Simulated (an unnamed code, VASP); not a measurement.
## One calculation of ZnS, two programs

```xyz
2
Lattice="0.0000 2.7046 2.7046 2.7046 0.0000 2.7046 2.7046 2.7046 0.0000" Properties=species:S:1:pos:R:3 pbc="T T T"
Zn    0.0000    0.0000    0.0000
S     4.0570    4.0393    4.0393
```

Change from the starting cell: all S atoms moved +0.025 Å, as atom 2 towards its neighbour atom 2 (S) at 3.825 Å.

Alike in both runs: task single point; functional LDA; k mesh 10 × 10 × 10; occupations gaussian, width 0.05 eV; no spin polarisation.

|  | VASP | unnamed code |
| --- | --- | --- |
| version | VASP 6.6.1 | unnamed code |
| potentials or method | VASP PAW LDA potentials, release 64 (Zn, S) | scalar-relativistic, plane waves, PAW |
| plane-wave cutoff (eV) | 520 | 420 |
| valence electrons in the cell | 18 | 18 |

|  | VASP | unnamed code | unnamed code less VASP |
| --- | --- | --- | --- |
| gap on the k mesh at the Fermi level (eV) | 1.85 | 1.82 | -0.031 |
| least direct gap on the mesh (eV) | 1.85 | 1.82 | -0.031 |
| pressure (GPa) | -4.5 | -4.7 | -0.21 |
| traceless stress, the component that is largest in VASP (GPa) | -0.32 | -0.31 | +0.007 |
| rms of the force components (eV/Å) | 0.078 | 0.077 | -0.0007 |

LDA's correlation is that of Perdew and Zunger in VASP and of Perdew and Wang (1992) in the unnamed code. Atom by atom the forces differ by 0.001 eV/Å (rms over components).
